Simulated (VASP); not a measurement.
Write the native input for VASP 6.6.1 that does the following.

- Task: single point
- Functional: PBEsol
- Potentials or basis: VASP PAW PBE potentials, release 64 (W_sv, Li_sv)
- Cutoff: 520 eV
- k mesh: 2 × 2 × 2
- Occupations: fermi-dirac, width 0.15 eV
- Spin: no spin polarisation
- Dipole correction: no
- Further INCAR settings: LREAL = Auto; ALGO = Normal; EDIFF = 1e-06; NBANDS = 128

The structure of LiW16 (a cell with a defect) lies in POSCAR:

```
LiW16
1.0
    6.3200000000      0.0000000000      0.0000000000
    0.0000000000      6.3200000000      0.0000000000
    0.0000000000      0.0000000000      6.3200000000
W Li
16 1
Direct
    0.0070115765     -0.0004026406     -0.0000136815
    0.5072146507     -0.0019176532      0.0003220071
    0.0070391526      0.5004006903     -0.0000485641
    0.0079301224      0.0551113338      0.5000912681
    0.2690833132      0.2499916737      0.2384501975
    0.5073081057      0.5018166776      0.0003364818
    0.5072383376     -0.0007591224      0.5002097529
    0.7457524499      0.2498661005      0.2387375188
    0.0075070052      0.4439579160      0.4999756789
    0.2619992021      0.7499597675      0.2450291643
    0.2689960033      0.2500264988      0.7617788284
    0.5070865493      0.5007508310      0.5002198851
    0.7519996669      0.7498108685      0.2447751056
    0.7457221737      0.2498691283      0.7616015840
    0.2623580719      0.7500158931      0.7555353805
    0.7517064692      0.7498344758      0.7557385894
    0.0061918497      0.7494085611      0.5008562031
```

The input as run:

INCAR

```
SYSTEM = LiW16
ALGO     = Normal         ! electronic algorithm
EDIFF    = 1E-6           ! SCF threshold, eV
ENCUT    = 520            ! plane-wave cutoff, eV
GGA      = PS             ! functional
ISIF     = 2              ! what is computed and relaxed
ISMEAR   = -1             ! smearing method
LASPH    = .TRUE.         ! aspherical terms in the spheres
LCHARG   = .FALSE.        ! write CHGCAR
LREAL    = Auto         
LWAVE    = .FALSE.        ! write WAVECAR
NBANDS   = 128            ! bands
NELM     = 60             ! most SCF steps
PREC     = Accurate       ! precision mode
SIGMA    = 0.15           ! smearing width, eV
```

KPOINTS

```
k-points
0
G
  2 2 2
  0 0 0
```

Potentials or basis: VASP PAW PBE potentials, release 64 (W_sv, Li_sv).

Run with:

```bash
$ cat potpaw_PBE.64/W_sv/POTCAR potpaw_PBE.64/Li_sv/POTCAR > POTCAR
$ mpirun -np 1 vasp_std > vasp.out
```

Results of the run:

```
Largest force          : 0.051 eV/Å
Band gap on the k mesh : zero (an odd number of electrons rules out a gap without spin polarisation)
```

Caveat: the k points lie up to 0.50 Å⁻¹ apart, too coarse for converged energies and pressures of a metal; atoms lie so close that the PAW spheres overlap strongly, which falsifies energies and pressures; the PAW data sets were made with another functional, which shifts forces and pressure a little; spin-orbit coupling is left out, which moves the levels of the heavy elements.

Run time: 14 min on 1 thread of Intel Xeon 8481C (shared host), peak memory 0.43 GiB.
